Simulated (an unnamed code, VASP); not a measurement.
**B2AsN in VASP and in the unnamed code**

```
N B As
1.0
     2.98865   -0.04065    0.00000
    -0.04065    2.98865    0.00000
     0.00000    0.00000    4.27447
N B As
1 2 1
Direct
  0.00000 0.00000 0.00000
  0.00000 0.50000 0.80143
  0.50000 0.00000 0.19857
  0.50000 0.50000 0.50000
```

Change from the starting cell: shear_xy strain -2.7%.

Alike in both runs: task single point; functional PBE; k mesh 8 × 8 × 6; occupations fermi-dirac, width 0.02 eV; no spin polarisation.

```csv
,VASP,unnamed code
version,VASP 6.6.1,unnamed code
potentials or method,"VASP PAW PBE potentials, release 64 (N, B, As_d)","plane waves, PAW"
plane-wave cutoff (eV),700,420
valence electrons in the cell,26,26
```

|  | VASP | unnamed code | unnamed code less VASP |
| --- | --- | --- | --- |
| pressure (GPa) | 2.3 | 2.6 | +0.30 |
| rms of the force components (eV/Å) | 0.101 | 0.111 | +0.0101 |

Time and hardware:

|  | VASP | unnamed code |
| --- | --- | --- |
| wall time | not given | 3.5 s |
| run on | 1 core | 4 threads |
| processor | AMD EPYC 7571 | Arm Neoverse N1 |
| launch command | `mpirun -np 1 vasp_std > vasp.out` | `dft run input.yaml --threads 4 --pin off --max-ram 3686MiB --backend cpu --events-out ev --progress --plain --runs-dir out` |

Each time is that of a single run on a shared host, so it is rough. A run may also have computed things that aren't shown. The unnamed code was a development build. These times show the scale of the cost.
